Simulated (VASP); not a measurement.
Here is a VASP 6.6.1 calculation.

The input INCAR:

```
ALGO     = Normal         # electronic algorithm
EDIFF    = 1E-6           # SCF threshold, eV
ENCUT    = 600            # plane-wave cutoff, eV
GGA      = PE             # functional
GGA_COMPAT= F            
ISIF     = 2              # what is computed and relaxed
ISMEAR   = 0              # smearing method
LASPH    = T              # aspherical terms in the spheres
LCHARG   = F              # write CHGCAR
LREAL    = F              # projectors in reciprocal space
LWAVE    = F              # write WAVECAR
NBANDS   = 20             # bands
NELM     = 120            # most SCF steps
PREC     = Accurate       # precision mode
SIGMA    = 0.15           # smearing width, eV
```

Contents of KPOINTS:

```
k-points
0
Gamma
  4 4 4
```

The input POSCAR:

```
Al2SiF2
1.0
   -2.2379584695      2.5701286977      4.2199840040
    2.2379584695     -2.5701286977      4.2199840040
    2.2379584695      2.5701286977     -4.2199840040
Al Si F
2 1 2
Direct
    0.2480224827      0.5000000000      0.7480224827
    0.7519775173      0.5000000000      0.2519775173
    0.0000000000      0.0000000000      0.0000000000
    0.8076109450      0.3076109450      0.5000000000
    0.1923890550      0.6923890550      0.5000000000
```

Potentials or basis: VASP PAW PBE potentials, release 64 (Al, Si, F).

Launch:

```sh
$ cat potpaw_PBE.64/Al/POTCAR potpaw_PBE.64/Si/POTCAR potpaw_PBE.64/F/POTCAR > POTCAR
$ mpirun -np 1 vasp_std > vasp.out
```

(1) Predict the pressure.

(2) Predict the band gap on the k mesh.

(3) What does it give for the largest force?

Results:

(1) 0.0 GPa.

(2) zero (bands 12 and 13 overlap by 1.26 eV).

(3) 0.070 eV/Å.

Caveat: the k points lie up to 0.40 Å⁻¹ apart, too coarse for converged energies and pressures of a metal.

Time and hardware: the PBE single point behind this (5 atoms in its input) took 31 s of wall time on one MPI rank of Intel Xeon 8481C. The host was shared, so the time is rough.
